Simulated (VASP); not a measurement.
Write the native input for VASP 6.6.1 that does the following.

* Task: single point
* Functional: PBE
* Potentials or basis: VASP PAW PBE potentials, release 64 (Fe_sv)
* Cutoff: 600 eV
* k mesh: 22 × 22 × 22
* Occupations: gaussian, width 0.05 eV
* Spin: no spin polarisation
* Dipole correction: no
* Second run: valence_matched
* Further INCAR settings: ALGO = Normal; EDIFF = 1e-06; NBANDS = 14

The structure of Fe lies in POSCAR:

```
Fe
1.0
   -1.3697016121      1.3697016121      1.3697016121
    1.3697016121     -1.3697016121      1.3697016121
    1.3697016121      1.3697016121     -1.3697016121
Fe
1
Direct
    0.0000000000      0.0000000000      0.0000000000
```

This cell differs from its parent crystal: volume scaled by 0.980.

These files were run (other wordings do the same):

INCAR

```
PREC     = Accurate       # precision mode
ENCUT    = 600            # plane-wave cutoff, eV
EDIFF    = 1E-6           # SCF threshold, eV
ISMEAR   = 0              # smearing method
SIGMA    = 0.05           # smearing width, eV
LREAL    = False          # projectors in reciprocal space
LASPH    = True           # aspherical terms in the spheres
NELM     = 120            # most SCF steps
ALGO     = Normal         # electronic algorithm
ISIF     = 2              # what is computed and relaxed
LWAVE    = False          # write WAVECAR
LCHARG   = False          # write CHGCAR
GGA      = PE             # functional
NBANDS   = 14             # bands
GGA_COMPAT= False
```

KPOINTS

```
Automatic mesh
0
Gamma
  22 22 22
```

Potentials or basis: VASP PAW PBE potentials, release 64 (Fe_sv).

The run is started by

```bash
$ cat potpaw_PBE.64/Fe_sv/POTCAR > POTCAR
$ mpirun -np 1 vasp_std > vasp.out
```

Results of the run:

| Property | Result |
| --- | --- |
| Pressure | 1.6 GPa |
| Band gap on the k mesh | zero (band 8 reaches 15.01 eV, above the bottom of band 9 at 12.81 eV) |

Caveat: the run has no spin polarisation.

It took 28 s on 1 thread of Intel(R) Xeon(R) Platinum 8488C (Sapphire Rapids) (shared host), peak memory 0.16 GiB.
